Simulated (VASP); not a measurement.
A run of VASP 6.6.1 is set up as follows.

Contents of INCAR:

```
SYSTEM = CuTe
  ALGO = Normal
  EDIFF = 1E-6
  ENCUT = 600
  GGA_COMPAT = .FALSE.
  ISIF = 2
  ISMEAR = 0
  ISPIN = 2
  LASPH = .TRUE.
  LCHARG = .FALSE.
  LMAXMIX = 4
  LORBIT = 11
  LREAL = .FALSE.
  LWAVE = .FALSE.
  MAGMOM = 0 0
  NBANDS = 20
  NELM = 200
  PREC = Accurate
  SIGMA = 0.05
```

File KPOINTS:

```
k-points
0
G
  5 5 5
  0 0 0
```

POSCAR

```
CuTe
1.0
    0.0000000000      3.1685600600      3.1685600600
    3.1685600600      0.0000000000      3.1685600600
    3.1685600600      3.1685600600      0.0000000000
Cu Te
1 1
Direct
    0.0000000000      0.0000000000      0.0000000000
    0.2500000000      0.2500000000      0.2500000000
```

Potentials or basis: VASP PAW LDA potentials, release 64 (Cu, Te).

Run with:

```console
$ cat potpaw_LDA.64/Cu/POTCAR potpaw_LDA.64/Te/POTCAR > POTCAR
$ mpirun -np 1 vasp_std > vasp.out
```

Q: Predict the pressure.

A: -10.7 GPa.

Q: Predict the net moment.

A: 0.00 μB per cell.

Caveat: the cell stands under tension; no moment was typed at the start, so none could form.

Cost: the LDA single point behind this (2 atoms in its input) took 29 s of wall time on one MPI rank of Intel Xeon 8481C. The host was shared, so the time is rough.
